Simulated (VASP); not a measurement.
# ScAl3 (Pm-3m) in VASP: a series of runs, part 2 of 2

VASP 6.6.1. Earlier steps stand in the parts before.

**5. Single point, PBE**

The input, INCAR:

```
PREC = Accurate
ENCUT = 500
EDIFF = 1E-6
ISMEAR = 0
SIGMA = 0.018000000000000002
LREAL = False
LASPH = True
NELM = 120
ALGO = Normal
ISIF = 2
LWAVE = False
LCHARG = False
GGA = PE
NBANDS = 18
GGA_COMPAT = False
```

The input, KPOINTS:

```
Automatic mesh
0
Gamma
  7 7 7
```

The input, POSCAR:

```
ScAl3
1.0
    4.0878065700      0.0000000000      0.0000000000
    0.0000000000      4.0878065700      0.0000000000
    0.0000000000      0.0000000000      4.0878065700
Sc Al
1 3
Direct
    0.0000000000      0.0000000000      0.0000000000
    0.5000000000      0.5000000000      0.0000000000
    0.0000000000      0.5000000000      0.5000000000
    0.5000000000      0.0000000000      0.5000000000
```

Potentials or basis: VASP PAW PBE potentials, release 64 (Sc_sv, Al).

Run with:

```console
> cat potpaw_PBE.64/Sc_sv/POTCAR potpaw_PBE.64/Al/POTCAR > POTCAR
> mpirun -np 1 vasp_std > vasp.out
```

OUTCAR:

```text
PREC = Accurate
   ENCUT = 500
   EDIFF = 1E-6
   ISMEAR = 0
   LREAL = False
   LASPH = True
   NELM = 120
   ISIF = 2
   GGA = PE

 ion  position               nearest neighbor table
   1  0.000  0.000  0.000-   2 2.89   3 2.89   4 2.89   3 2.89   4 2.89   2 2.89   3 2.89   3 2.89
                             2 2.89   4 2.89   4 2.89   2 2.89
   2  0.500  0.500  0.000-   1 2.89   3 2.89   4 2.89   3 2.89   4 2.89   1 2.89   4 2.89   4 2.89
                             1 2.89   3 2.89   3 2.89   1 2.89
   3  0.000  0.500  0.500-   1 2.89   2 2.89   4 2.89   1 2.89   2 2.89   1 2.89   4 2.89   1 2.89
                             2 2.89   4 2.89   2 2.89   4 2.89
   4  0.500  0.000  0.500-   1 2.89   2 2.89   3 2.89   1 2.89   2 2.89   2 2.89   3 2.89   2 2.89
                             1 2.89   3 2.89   1 2.89   3 2.89

  LATTYP: Found a simple cubic cell.
 ALAT       =     4.0878065700

  Lattice vectors:

 A1 = (   4.0878065700,   0.0000000000,   0.0000000000)
 A2 = (   0.0000000000,   4.0878065700,   0.0000000000)
 A3 = (   0.0000000000,   0.0000000000,   4.0878065700)

Analysis of symmetry for initial positions (statically):
=====================================================================
 Subroutine PRICEL returns:
 Original cell was already a primitive cell.

 Routine SETGRP: Setting up the symmetry group for a
 simple cubic supercell.

 Subroutine GETGRP returns: Found 48 space group operations
 (whereof 48 operations were pure point group operations)
 out of a pool of 48 trial point group operations.

The static configuration has the point symmetry O_h .

Analysis of symmetry for dynamics (positions and initial velocities):
=====================================================================
 Subroutine PRICEL returns:
 Original cell was already a primitive cell.

 Routine SETGRP: Setting up the symmetry group for a
 simple cubic supercell.
[... 122 lines left out ...]
   IMIX   =      4    mixing-type and parameters
     AMIX     =   0.40;   BMIX     =  1.00
     AMIX_MAG =   1.60;   BMIX_MAG =  1.00
  volume/ion in A,a.u.               =      17.08       115.24
  Fermi-wavevector in a.u.,A,eV,Ry     =   1.087079  2.054282 16.078563  1.181741
  Thomas-Fermi vector in A             =   2.223230
   LORBIT       =      0    0 simple, 1 ext, 2 COOP (PROOUT), +10 PAW based schemes
   GGA     = PE    functional components
   LHFCALC =     F    Hartree Fock is set to
   AEXX    =    0.0000 exact exchange contribution
   IVDW    =     0    specifies the selected vdW correction
   LEPSILON=     F    determine dielectric tensor
   LRPA    =     F    only Hartree local field effects (RPA)
 non-spin polarized calculation
 Gauss-broadening in eV      SIGMA  =   0.02
  energy-cutoff  :      500.00
  volume of cell :       68.31
 maximum number of plane-waves:      1759
 NGX is ok and might be reduce to    30

 number of electron      19.9999996 magnetization

 Free energy of the ion-electron system (eV)
  ---------------------------------------------------
  ext. energy  EPLUGINS =         0.00000000
  ---------------------------------------------------
  free energy    TOTEN  =       -19.29394204 eV

  energy without entropy =      -19.29315506  energy(sigma->0) =      -19.29354855

 E-fermi :   7.1174     XC(G=0): -10.4165

 val. band max:        7.1102614223   @ k =   0.4286   0.4286   0.1429
 cond. band min:       7.2000630433   @ k =   0.2857   0.0000   0.0000
 fundamental gap:      0.0898016210
 Fermi energy:         7.1173832048

 k-point     1 :       0.0000    0.0000    0.0000
  band No.  band energies     occupation
      1     -41.7068      2.00000
      2     -20.4099      2.00000
      3     -20.4099      2.00000
      4     -20.4099      2.00000
      5      -2.7562      2.00000
      6       4.6509      2.00000
[... 397 lines left out ...]
      5       1.5019      2.00000
      6       2.4863      2.00000
[... 10 lines left out ...]
     17      11.3537      0.00000
     18      16.6203      0.00000

------------------------ aborting loop because EDIFF is reached ----------------------------------------

  FORCE on cell =-STRESS in cart. coord.  units (eV):
  Direction    XX          YY          ZZ          XY          YZ          ZX
  --------------------------------------------------------------------------------------
  -------------------------------------------------------------------------------------
  Total        0.4765825      0.4765825      0.4765825      0.0000000      0.0000000     -0.0000000
  in kB       11.1783496     11.1783496     11.1783496      0.0000000      0.0000000     -0.0000000
  external PRESSURE =      11.1783496 kB  Pullay stress =       0.0000000 kB

 VOLUME and BASIS-vectors are now :
 -----------------------------------------------------------------------------
  energy-cutoff  :      500.00
  volume of cell :       68.31
      direct lattice vectors                 reciprocal lattice vectors
     4.087806570  0.000000000  0.000000000     0.244629970  0.000000000  0.000000000
     0.000000000  4.087806570  0.000000000     0.000000000  0.244629970  0.000000000
     0.000000000  0.000000000  4.087806570     0.000000000  0.000000000  0.244629970

 POSITION                                       TOTAL-FORCE (eV/Angst)
 -----------------------------------------------------------------------------------
      0.00000      0.00000      0.00000         0.000000      0.000000      0.000000
      2.04390      2.04390      0.00000         0.000000      0.000000      0.000000
      0.00000      2.04390      2.04390         0.000000      0.000000      0.000000
      2.04390      0.00000      2.04390         0.000000      0.000000      0.000000
 -----------------------------------------------------------------------------------
    total drift:                                0.000000     -0.000000      0.000000

  FREE ENERGIE OF THE ION-ELECTRON SYSTEM (eV)
  ---------------------------------------------------
  free  energy   TOTEN  =       -19.2939420449 eV

  energy  without entropy=      -19.2931550646  energy(sigma->0) =      -19.29354855
```

OSZICAR:

```text
N       E                     dE             d eps       ncg     rms          rms(c)
DAV:   1     0.103790666624E+03    0.10379E+03   -0.79845E+03   728   0.968E+02
DAV:   2    -0.154567850782E+02   -0.11925E+03   -0.11634E+03   720   0.285E+02
DAV:   3    -0.201620965579E+02   -0.47053E+01   -0.45729E+01  1104   0.539E+01
DAV:   4    -0.203008461232E+02   -0.13875E+00   -0.13839E+00  1128   0.920E+00
DAV:   5    -0.203025586800E+02   -0.17126E-02   -0.17122E-02  1064   0.872E-01    0.890E+00
DAV:   6    -0.193620046137E+02    0.94055E+00   -0.36236E+00  1078   0.199E+01    0.307E+00
DAV:   7    -0.193180798289E+02    0.43925E-01   -0.11451E-01  1090   0.259E+00    0.188E+00
DAV:   8    -0.192945635958E+02    0.23516E-01   -0.44098E-02  1138   0.174E+00    0.315E-01
DAV:   9    -0.192942831566E+02    0.28044E-03   -0.78726E-03  1132   0.987E-01    0.184E-01
DAV:  10    -0.192939665818E+02    0.31657E-03   -0.14217E-03  1174   0.368E-01    0.448E-02
DAV:  11    -0.192940395332E+02   -0.72951E-04   -0.60750E-04  1208   0.205E-01    0.634E-02
DAV:  12    -0.192939413021E+02    0.98231E-04   -0.44388E-04  1074   0.217E-01    0.610E-03
DAV:  13    -0.192939419085E+02   -0.60643E-06   -0.10395E-05  1084   0.278E-02    0.514E-03
DAV:  14    -0.192939420449E+02   -0.13637E-06   -0.14509E-07   500   0.312E-03
   1 F= -.19293942E+02 E0= -.19293549E+02  d E =-.786980E-03
```

stdout:

```text
POSCAR found type information on POSCAR ScAl
 POSCAR found :  2 types and       4 ions
 scaLAPACK will be used
 LDA part: xc-table for (Slater+PW92), standard interpolation
 POSCAR, INCAR and KPOINTS ok, starting setup
 FFT: planning ... GRIDC
 FFT: planning ... GRID_SOFT
 FFT: planning ... GRID
 WAVECAR not read
 entering main loop
```

Run time: 35 s. Hardware: 1 thread of Intel Xeon 8259CL, shared host; peak memory 0.17 GiB.

Results:

```yaml
Free_energy: -19.2939 eV
Pressure: 1.1 GPa
Band_gap_on_the_k_mesh: zero (bands 10 and 11 overlap by 3.68 eV)
```

Levels at points of the mesh, in eV from the Fermi level:
| k point | band 6 | band 7 | band 8 | band 9 | band 10 | band 11 | band 12 | band 13 | band 14 | band 15 |
| --- | --- | --- | --- | --- | --- | --- | --- | --- | --- | --- |
| (0.00, 0.00, 0.00) | -2.47 | -2.47 | -1.66 | -1.66 | -1.66 | 1.42 | 1.46 | 1.46 | 1.46 | 4.93 |

**6. Single point, PBE**

The input, INCAR:

```
PREC = Accurate
ENCUT = 500
EDIFF = 1E-6
ISMEAR = 0
SIGMA = 0.019000000000000003
LREAL = F
LASPH = T
NELM = 120
ALGO = Normal
ISIF = 2
LWAVE = F
LCHARG = F
GGA = PE
NBANDS = 18
GGA_COMPAT = F
```

KPOINTS is that of step 5.

POSCAR is that of step 5.

Potentials or basis: VASP PAW PBE potentials, release 64 (Sc_sv, Al).

Run with:

```console
> cat potpaw_PBE.64/Sc_sv/POTCAR potpaw_PBE.64/Al/POTCAR > POTCAR
> mpirun -np 1 vasp_std > vasp.out
```

OUTCAR:

```text
PREC = Accurate
   ENCUT = 500
   EDIFF = 1E-6
   ISMEAR = 0
   LREAL = F
   LASPH = T
   NELM = 120
   ISIF = 2
   GGA = PE

 ion  position               nearest neighbor table
   1  0.000  0.000  0.000-   2 2.89   3 2.89   4 2.89   3 2.89   4 2.89   2 2.89   3 2.89   3 2.89
                             2 2.89   4 2.89   4 2.89   2 2.89
   2  0.500  0.500  0.000-   1 2.89   3 2.89   4 2.89   3 2.89   4 2.89   1 2.89   4 2.89   4 2.89
                             1 2.89   3 2.89   3 2.89   1 2.89
   3  0.000  0.500  0.500-   1 2.89   2 2.89   4 2.89   1 2.89   2 2.89   1 2.89   4 2.89   1 2.89
                             2 2.89   4 2.89   2 2.89   4 2.89
   4  0.500  0.000  0.500-   1 2.89   2 2.89   3 2.89   1 2.89   2 2.89   2 2.89   3 2.89   2 2.89
                             1 2.89   3 2.89   1 2.89   3 2.89

  LATTYP: Found a simple cubic cell.
 ALAT       =     4.0878065700

  Lattice vectors:

 A1 = (   4.0878065700,   0.0000000000,   0.0000000000)
 A2 = (   0.0000000000,   4.0878065700,   0.0000000000)
 A3 = (   0.0000000000,   0.0000000000,   4.0878065700)

Analysis of symmetry for initial positions (statically):
=====================================================================
 Subroutine PRICEL returns:
[... 175 lines left out ...]
 fundamental gap:      0.0897434953
 Fermi energy:         7.1179962282

 k-point     1 :       0.0000    0.0000    0.0000
  band No.  band energies     occupation
      1     -41.7071      2.00000
      2     -20.4102      2.00000
      3     -20.4102      2.00000
      4     -20.4102      2.00000
      5      -2.7562      2.00000
      6       4.6509      2.00000
[... 397 lines left out ...]
      5       1.5020      2.00000
      6       2.4864      2.00000
[... 10 lines left out ...]
     17      11.3535      0.00000
     18      16.6203      0.00000

------------------------ aborting loop because EDIFF is reached ----------------------------------------

  FORCE on cell =-STRESS in cart. coord.  units (eV):
  Direction    XX          YY          ZZ          XY          YZ          ZX
  --------------------------------------------------------------------------------------
  -------------------------------------------------------------------------------------
  Total        0.4767004      0.4767004      0.4767004     -0.0000000     -0.0000000     -0.0000000
  in kB       11.1811135     11.1811135     11.1811135     -0.0000000     -0.0000000     -0.0000000
  external PRESSURE =      11.1811135 kB  Pullay stress =       0.0000000 kB

 VOLUME and BASIS-vectors are now :
 -----------------------------------------------------------------------------
  energy-cutoff  :      500.00
  volume of cell :       68.31
      direct lattice vectors                 reciprocal lattice vectors
     4.087806570  0.000000000  0.000000000     0.244629970  0.000000000  0.000000000
     0.000000000  4.087806570  0.000000000     0.000000000  0.244629970  0.000000000
     0.000000000  0.000000000  4.087806570     0.000000000  0.000000000  0.244629970

 POSITION                                       TOTAL-FORCE (eV/Angst)
 -----------------------------------------------------------------------------------
      0.00000      0.00000      0.00000         0.000000      0.000000      0.000000
      2.04390      2.04390      0.00000         0.000000      0.000000      0.000000
      0.00000      2.04390      2.04390         0.000000      0.000000      0.000000
      2.04390      0.00000      2.04390         0.000000      0.000000      0.000000
 -----------------------------------------------------------------------------------
    total drift:                                0.000000     -0.000000      0.000000

  FREE ENERGIE OF THE ION-ELECTRON SYSTEM (eV)
  ---------------------------------------------------
  free  energy   TOTEN  =       -19.2939859592 eV

  energy  without entropy=      -19.2931427709  energy(sigma->0) =      -19.29356437
```

OSZICAR:

```text
N       E                     dE             d eps       ncg     rms          rms(c)
DAV:   1     0.103790653441E+03    0.10379E+03   -0.79845E+03   728   0.968E+02
DAV:   2    -0.154568002817E+02   -0.11925E+03   -0.11634E+03   720   0.285E+02
DAV:   3    -0.201621399694E+02   -0.47053E+01   -0.45729E+01  1104   0.539E+01
DAV:   4    -0.203008903214E+02   -0.13875E+00   -0.13839E+00  1128   0.920E+00
DAV:   5    -0.203026028788E+02   -0.17126E-02   -0.17122E-02  1064   0.872E-01    0.890E+00
DAV:   6    -0.193620651966E+02    0.94054E+00   -0.36239E+00  1078   0.199E+01    0.307E+00
DAV:   7    -0.193181183703E+02    0.43947E-01   -0.11464E-01  1090   0.259E+00    0.188E+00
DAV:   8    -0.192946110533E+02    0.23507E-01   -0.44151E-02  1138   0.174E+00    0.316E-01
DAV:   9    -0.192943269843E+02    0.28407E-03   -0.78745E-03  1132   0.987E-01    0.184E-01
DAV:  10    -0.192940098914E+02    0.31709E-03   -0.14033E-03  1166   0.365E-01    0.452E-02
DAV:  11    -0.192940825479E+02   -0.72656E-04   -0.59262E-04  1208   0.201E-01    0.630E-02
DAV:  12    -0.192939852067E+02    0.97341E-04   -0.43894E-04  1074   0.215E-01    0.604E-03
DAV:  13    -0.192939858270E+02   -0.62029E-06   -0.10301E-05  1084   0.277E-02    0.518E-03
DAV:  14    -0.192939859592E+02   -0.13217E-06   -0.14250E-07   500   0.305E-03
   1 F= -.19293986E+02 E0= -.19293564E+02  d E =-.843188E-03
```

Run time: 42 s. Hardware: 1 thread of Intel Xeon 8259CL, shared host; peak memory 0.17 GiB.

What came out:

```yaml
Free_energy: -19.2940 eV
Pressure: 1.1 GPa
Band_gap_on_the_k_mesh: zero (bands 10 and 11 overlap by 3.68 eV)
```

**7. Overview**

| smearing | gap on the mesh (eV) | pressure (GPa) |
| --- | --- | --- |
| gaussian 0.015 eV | none | 1.1 |
| gaussian 0.016 eV | none | 1.1 |
| gaussian 0.017 eV | none | 1.1 |
| gaussian 0.018 eV | none | 1.1 |
| gaussian 0.019 eV | none | 1.1 |

Alike in all rows: task single point; level PBE; potentials or basis VASP PAW PBE potentials, release 64 (Sc_sv, Al); no spin polarisation; cell as given; k mesh 7 × 7 × 7; cutoff (eV) 500.

Total energies depend on the potentials used, so only differences within one code and one set of settings carry meaning.

The gap in the log of VASP goes by the Fermi energy; the results here count the filled bands.